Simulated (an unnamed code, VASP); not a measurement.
HRh8 in VASP and in the unnamed code

```
CELL_PARAMETERS angstrom
0.00000 3.86315 3.86315
3.86315 0.00000 3.86315
3.86315 3.86315 0.00000
ATOMIC_POSITIONS crystal
Rh 0.00000 0.00000 0.00000
Rh 0.99633 0.99633 0.50367
Rh 0.99633 0.50367 0.99633
Rh 0.99633 0.50367 0.50367
Rh 0.50367 0.99633 0.99633
Rh 0.50367 0.99633 0.50367
Rh 0.50367 0.50367 0.99633
Rh 0.50000 0.50000 0.50000
H 0.25000 0.25000 0.25000
```

Alike in both runs: functional PBE; k mesh 4 × 4 × 4; occupations gaussian, width 0.1 eV; no spin polarisation.

The unnamed code relaxed the structure, and its values are those at the end. VASP's run is a single point on that final structure, the one shown.

```csv
,VASP,unnamed code
version,VASP 6.6.1,unnamed code
potentials or method,"VASP PAW PBE potentials, release 64 (Rh_pv, H)","scalar-relativistic, plane waves, PAW"
plane-wave cutoff (eV),520,420
valence electrons in the cell,121,137
```

VASP gave:

| Quantity | Value |
| --- | --- |
| gap on the k mesh at the Fermi level (eV) | none |
| pressure (GPa) | 0.0 |
| rms of the force components (eV/Å) | 0.013 |

Estimate the unnamed code's values.

gap on the k mesh at the Fermi level (eV): none; pressure (GPa): 0.0; rms of the force components (eV/Å): 0.011.

A gap of «none» marks a metal or a gap that the smearing closes. With one functional, cell and mesh, what is left measures potentials, basis and numerics. VASP's potentials hold 121 valence electrons a cell and the unnamed code's 137, so a difference there can come from the potentials and not from the codes.

Time and hardware:

- unnamed code: 10 s of wall time on 2 threads of an Arm Neoverse V2, started by `dft run input.yaml --threads 2 --pin off --max-ram 5120MiB --backend cpu --events-out ev --progress --plain --runs-dir out`.

Each run was timed once on a host shared with other jobs, which can slow it. The unnamed code's time covers its whole relaxation, of 5 steps. The unnamed code was a development build. These times show the scale of the cost.
